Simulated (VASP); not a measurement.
Here is a VASP 6.6.1 calculation.

INCAR

```
PREC     = Accurate       # precision mode
ENCUT    = 400            # plane-wave cutoff, eV
EDIFF    = 1E-8           # SCF threshold, eV
ISMEAR   = -1             # smearing method
SIGMA    = 0.05           # smearing width, eV
LREAL    = False          # projectors in reciprocal space
LASPH    = True           # aspherical terms in the spheres
NELM     = 120            # most SCF steps
ALGO     = Normal         # electronic algorithm
ISIF     = 2              # what is computed and relaxed
LWAVE    = False          # write WAVECAR
LCHARG   = False          # write CHGCAR
GGA      = PE             # functional
LEFG     = True         
NBANDS   = 8              # bands
GGA_COMPAT= False
```

KPOINTS

```
regular mesh
0
Gamma
  14 14 14
```

POSCAR

```
Al
1.0
    0.0000000000      2.0239800000      2.0644596000
    2.0239800000      0.0000000000      2.0644596000
    2.0239800000      2.0239800000      0.0000000000
Al
1
Direct
    0.0000000000      0.0000000000      0.0000000000
```

Potentials or basis: VASP PAW PBE potentials, release 64 (Al).

Launch:

```console
$ cat potpaw_PBE.64/Al/POTCAR > POTCAR
$ mpirun -np 1 vasp_std > vasp.out
```

Q: Predict the band gap on the k mesh.

A: Zero (an odd number of electrons rules out a gap without spin polarisation).

Q: What does it give for the pressure?

A: -2.0 GPa.

Electric field gradients, principal values (V/Å²):
```tsv
atom	least	middle	greatest (by size)
1 Al	-0.420	-0.420	0.840
```

Caveat: the cell differs from its parent crystal (zz strain of +2 %); without QUAD_EFG the Cq values of the log hold for a quadrupole moment of 1 mb, not for the nuclei.

Run time: the VASP run behind this needed 19 s (wall time) on one MPI rank of AMD EPYC 7R13 (Zen 3). The host was shared with other jobs.
